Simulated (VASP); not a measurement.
The system is VN2.

```
CELL_PARAMETERS angstrom
-2.15075 2.15075 2.49135
2.15075 -2.15075 2.49135
2.15075 2.15075 -2.49135
ATOMIC_POSITIONS crystal
V 0.24229 0.26297 0.98101
V 0.77347 0.70899 0.02138
N 0.15818 0.66784 0.77090
N 0.59385 0.86330 0.46991
N 0.89615 0.36530 0.23954
N 0.34558 0.06361 0.52342
```

| Item | Value |
| --- | --- |
| Program | VASP 6.6.1 |
| Task | relaxation of cell and atoms |
| Functional | PBEsol |
| Potentials or basis | VASP PAW PBE potentials, release 64 (V_sv, N) |
| Cutoff | 600 eV |
| k mesh | 6 × 6 × 6 |
| Occupations | gaussian, width 0.1 eV |
| Spin | no spin polarisation |

At the start: pressure 1.7 GPa; volume 7.68 Å³/atom.

Task: Where does the relaxation end?

Result: Over 30 steps the energy falls by 327.5 meV/atom and the volume is 7.44 Å³/atom (-3.2 %); space group P1 (No. 1, to 0.1 Å) before, I4/mcm (No. 140, to 0.1 Å).

The path:
```csv
step,energy change (eV),largest force (eV/Å),pressure (GPa),volume (Å³)
1,0.0000,4.5559,1.72,46.10
2,-1.4473,2.7698,-3.48,46.56
3,-1.5985,2.1207,-6.87,46.47
4,-1.6388,3.1786,5.52,44.45
5,-1.7703,1.4756,-2.33,45.39
6,-1.9117,0.8149,4.56,43.96
7,-1.9172,0.6892,3.09,44.19
8,-1.9549,0.5498,0.46,44.65
9,-1.9564,0.3836,0.77,44.57
10,-1.9602,0.2842,-1.54,44.84
11,-1.9621,0.1720,-0.74,44.74
12,-1.9644,0.0657,0.01,44.63
13,-1.9644,0.0594,0.13,44.62
14,-1.9648,0.0379,0.07,44.63
15,-1.9648,0.0580,0.03,44.64
16,-1.9649,0.0377,-0.18,44.66
17,-1.9649,0.0289,-0.13,44.65
18,-1.9650,0.0121,0.08,44.63
19,-1.9650,0.0112,0.01,44.63
20,-1.9650,0.0133,0.13,44.62
21,-1.9650,0.0115,0.16,44.63
22,-1.9650,0.0107,0.06,44.63
23,-1.9650,0.0054,0.00,44.64
24,-1.9650,0.0063,0.08,44.64
25,-1.9650,0.0127,-0.04,44.64
26,-1.9650,0.0096,-0.10,44.64
27,-1.9650,0.0080,-0.04,44.64
28,-1.9650,0.0075,0.01,44.64
29,-1.9650,0.0082,-0.09,44.64
30,-1.9650,0.0037,-0.09,44.64
```

Final structure:
```cif
data_structure
_symmetry_space_group_name_H-M 'P 1'
_symmetry_Int_Tables_number 1
_cell_length_a 3.8897
_cell_length_b 3.8897
_cell_length_c 3.8895
_cell_angle_alpha 113.649
_cell_angle_beta 113.650
_cell_angle_gamma 101.402
_cell_volume 44.64
loop_
_atom_site_label
_atom_site_type_symbol
_atom_site_fract_x
_atom_site_fract_y
_atom_site_fract_z
_atom_site_occupancy
V1 V 0.25197 0.23901 0.00103 1
V2 V 0.75120 0.73831 0.00102 1
N1 N 0.11605 0.60310 0.72996 1
N2 N 0.61605 0.87421 0.50102 1
N3 N 0.88713 0.37424 0.27211 1
N4 N 0.38711 0.10313 0.50104 1
```

Caveat: the PAW data sets were made with another functional, which shifts forces and pressure a little; the run has no spin polarisation.

Time and hardware: the PBEsol cell relaxation behind this (6 atoms in its input) took 26 min of wall time on one MPI rank of AMD EPYC 9R45 (Zen 5). Command: `mpirun -np 1 vasp_std > vasp.out`. The host was shared with other jobs, which can slow a run.
